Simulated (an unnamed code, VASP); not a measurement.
MgS in VASP and in the unnamed code

POSCAR

```
MgS
1.0
    0.0667560700      2.5184650300      2.7068920500
    3.0521833800      0.1936562600      2.5799918600
    3.3922924900      2.7316739500     -0.1464528500
Mg S
1 1
Direct
    0.9960441600      0.0048933100      0.0057007100
    0.7539558400      0.7451066900      0.7442992900
```

INCAR.step1

```
  PREC = Accurate
  ENCUT = 520
  EDIFF = 1E-5
  ISMEAR = -1
  SIGMA = 0.05
  LREAL = F
  LASPH = T
  NELM = 80
  ALGO = Normal
  ISIF = 2
  LWAVE = T
  LCHARG = F
  GGA = PE
  NBANDS = 11
```

The input INCAR.step2:

```
  PREC = Accurate
  ENCUT = 520
  EDIFF = 1E-6
  ISMEAR = -1
  SIGMA = 0.05
  LREAL = F
  LASPH = T
  NELM = 80
  ALGO = Normal
  ISIF = 2
  LWAVE = F
  LCHARG = F
  GGA = PE
  LHFCALC = T
  AEXX = 0.2
  HFSCREEN = 0.2
  PRECFOCK = Normal
  ISTART = 1
  NBANDS = 11
```

The input KPOINTS:

```
Automatic mesh
0
Gamma
  5 5 4
```

Contents of input:

```
crystal:
  lattice:
    - [0.06675607, 2.51846503, 2.70689205]
    - [3.05218338, 0.19365626, 2.57999186]
    - [3.39229249, 2.73167395, -0.14645285]
  atoms:
    - { symbol: Mg, position: [0.99604416, 0.00489331, 0.00570071] }
    - { symbol: S, position: [0.75395584, 0.74510669, 0.74429929] }
hamiltonian:
  xc: { exchange: pbe, correlation: pbe, exx: { coeff: 0.2, omega: 0.2 } }
  pseudopotentials: { kind: paw }
kpoints:
  mp_grid: { grid: [5, 5, 4] }
scf:
  occupations: { method: fermi_dirac, width: 0.05 }
output:
  forces: true
  stress: true
  eigenvalues: true
```

Alike in both runs: task single point; functional PBE-based screened hybrid with a share of 0.2 of exact exchange and HFSCREEN = 0.2; k mesh 5 × 5 × 4; occupations fermi-dirac, width 0.05 eV; no spin polarisation.

```csv
,VASP,unnamed code
version,VASP 6.6.1,unnamed code
potentials or method,"VASP PAW PBE potentials, release 64 (Mg, S)",unnamed-code PAW
plane-wave cutoff (eV),520,420
valence electrons in the cell,8,16
```

The unnamed code gave:

* gap on the k mesh at the Fermi level (eV): 3.58
* least direct gap on the mesh (eV): 3.67
* pressure (GPa): 3.9
* traceless stress, the component that is largest in VASP (GPa): -8.55
* rms of the force components (eV/Å): 1.022

Task: Which values does VASP return?

Result: gap on the k mesh at the Fermi level (eV): 3.56; least direct gap on the mesh (eV): 3.65; pressure (GPa): 3.8; traceless stress, the component that is largest in VASP (GPa): -8.57; rms of the force components (eV/Å): 1.021.

VASP's potentials were made for PBE, not for PBE-based screened hybrid. Atom by atom the forces differ by 0.002 eV/Å (rms over components). VASP's potentials hold 8 valence electrons a cell and the unnamed code's 16, so a difference there can come from the potentials and not from the codes.

The k mesh is coarse, so the values compare programs but aren't converged. Noted on the unnamed code's run: odd divisions of the mesh miss points on the zone boundary, where band edges often lie, so the gap on the mesh can be too wide.

How long it took:

|  | VASP | unnamed code |
| --- | --- | --- |
| wall time | not given | 16 s |
| run on | 1 core | 2 threads |
| processor | Intel Xeon Platinum 8259CL (Skylake/Cascade Lake) | AMD EPYC 7R13 (Zen 3) |
| GPUs | none | 1 NVIDIA H100 GPU |
| launch command | `mpirun -np 1 vasp_std > vasp.out` | not recorded |

Each time is that of a single run on a host shared with other jobs, which can slow it. A time includes anything else that the run computed. The unnamed code was a development build. These times show the scale of the cost.
